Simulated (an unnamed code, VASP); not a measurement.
**Two plane-wave programs on Ba3ScTi4O12**

File INCAR:

```
  PREC = Accurate
  ENCUT = 520
  EDIFF = 1E-8
  ISMEAR = -1
  SIGMA = 0.01
  LREAL = Auto
  LASPH = T
  NELM = 150
  ALGO = Normal
  ISIF = 2
  LWAVE = F
  LCHARG = F
  ISPIN = 2
  MAGMOM = 1 0 0 0 0 0 0 0 0 0 0 0 0 0 0 0 0 0 0 0
  LORBIT = 11
  LMAXMIX = 4
  GGA = PE
  LEFG = T
  NBANDS = 100
```

File KPOINTS:

```
Automatic mesh
0
Gamma
  3 3 3
```

POSCAR

```
Ba3ScTi4O12
1.0
   -4.0060000000      4.0060000000      4.0060000000
    4.0060000000     -4.0060000000      4.0060000000
    4.0060000000      4.0060000000     -4.0060000000
Sc Ba Ti O
1 3 4 12
Direct
    0.5000000000      0.5000000000      0.5000000000
    0.0000000000      0.0000000000      0.5000000000
    0.0000000000      0.5000000000      0.0000000000
    0.5000000000      0.0000000000      0.0000000000
    0.0000000000      0.0000000000      0.0000000000
    0.5000000000      0.5000000000      0.0000000000
    0.5000000000      0.0000000000      0.5000000000
    0.0000000000      0.5000000000      0.5000000000
    0.0000000000      0.2500000000      0.2500000000
    0.5000000000      0.7500000000      0.2500000000
    0.5000000000      0.2500000000      0.7500000000
    0.0000000000      0.7500000000      0.7500000000
    0.2500000000      0.0000000000      0.2500000000
    0.7500000000      0.5000000000      0.2500000000
    0.7500000000      0.0000000000      0.7500000000
    0.2500000000      0.5000000000      0.7500000000
    0.2500000000      0.2500000000      0.0000000000
    0.7500000000      0.7500000000      0.0000000000
    0.7500000000      0.2500000000      0.5000000000
    0.2500000000      0.7500000000      0.5000000000
```

Input for the unnamed code:

```yaml
crystal:
  lattice:
    - [-4.006, 4.006, 4.006]
    - [4.006, -4.006, 4.006]
    - [4.006, 4.006, -4.006]
  atoms:
    - { symbol: Sc, position: [0.5, 0.5, 0.5], spin: 1.0 }
    - { symbol: Ba, position: [0.0, 0.0, 0.5] }
    - { symbol: Ba, position: [0.0, 0.5, 0.0] }
    - { symbol: Ba, position: [0.5, 0.0, 0.0] }
    - { symbol: Ti, position: [0.0, 0.0, 0.0] }
    - { symbol: Ti, position: [0.5, 0.5, 0.0] }
    - { symbol: Ti, position: [0.5, 0.0, 0.5] }
    - { symbol: Ti, position: [0.0, 0.5, 0.5] }
    - { symbol: O, position: [0.0, 0.25, 0.25] }
    - { symbol: O, position: [0.5, 0.75, 0.25] }
    - { symbol: O, position: [0.5, 0.25, 0.75] }
    - { symbol: O, position: [0.0, 0.75, 0.75] }
    - { symbol: O, position: [0.25, 0.0, 0.25] }
    - { symbol: O, position: [0.75, 0.5, 0.25] }
    - { symbol: O, position: [0.75, 0.0, 0.75] }
    - { symbol: O, position: [0.25, 0.5, 0.75] }
    - { symbol: O, position: [0.25, 0.25, 0.0] }
    - { symbol: O, position: [0.75, 0.75, 0.0] }
    - { symbol: O, position: [0.75, 0.25, 0.5] }
    - { symbol: O, position: [0.25, 0.75, 0.5] }
magnetization:
  spin_polarized: true
kpoints:
  mp_grid: { grid: [3, 3, 3] }
scf:
  occupations: { method: fermi_dirac, width: 0.01 }
hamiltonian:
  xc: pbe
  pseudopotentials: { kind: paw }
output:
  forces: true
  stress: true
  populations: true
  efg:
    quadrupole_moments_barn: { Sc: -0.22, Ba: 0.236, Ti: 0.247, O: -0.02558 }
    contact_densities: true
```

Alike in both runs: task electric field gradients; functional PBE; k mesh 3 × 3 × 3; occupations fermi-dirac, width 0.01 eV; collinear spin.

|  | VASP | unnamed code |
| --- | --- | --- |
| version | VASP 6.6.1 | unnamed code |
| potentials or method | VASP PAW PBE potentials, release 64 (Sc_sv, Ba_sv, Ti_sv, O) | plane-wave PAW, scalar-relativistic |
| plane-wave cutoff (eV) | 520 | 420 |
| valence electrons in the cell | 161 | 161 |

```csv
,VASP,unnamed code,unnamed code less VASP
pressure (GPa),-2.1,-3.5,-1.44
rms of the force components (eV/Å),0.312,0.297,-0.0152
net moment per atom (μB),0.02,0.02,0.000
size of the moment on the site where the two differ most (μB),0.27,0.26,-0.007
size of Vzz on the site where it differs most (V/Å²),16.9,15.8,-1.08
```

Site moments also hang on the region over which each program counts them. Atom by atom the forces differ by 0.015 eV/Å (rms over components).

The k mesh is coarse, so the values compare programs but aren't converged. Spin-orbit coupling is off throughout.

Run times:

|  | unnamed code | VASP |
| --- | --- | --- |
| wall time | 30 s | not given |
| run on | 1 thread | 1 core |
| processor | Arm Neoverse V2 | Intel Xeon 8481C |
| launch command | `dft run input.yaml --threads 1 --pin off --max-ram 3072MiB --backend cpu --events-out ev --progress --plain --runs-dir out` | `mpirun -np 1 vasp_std > vasp.out` |

Each run was timed once on a host shared with other jobs, which can slow it. A run may also have computed things that aren't shown. The unnamed code was a development build. These times show the scale of the cost.
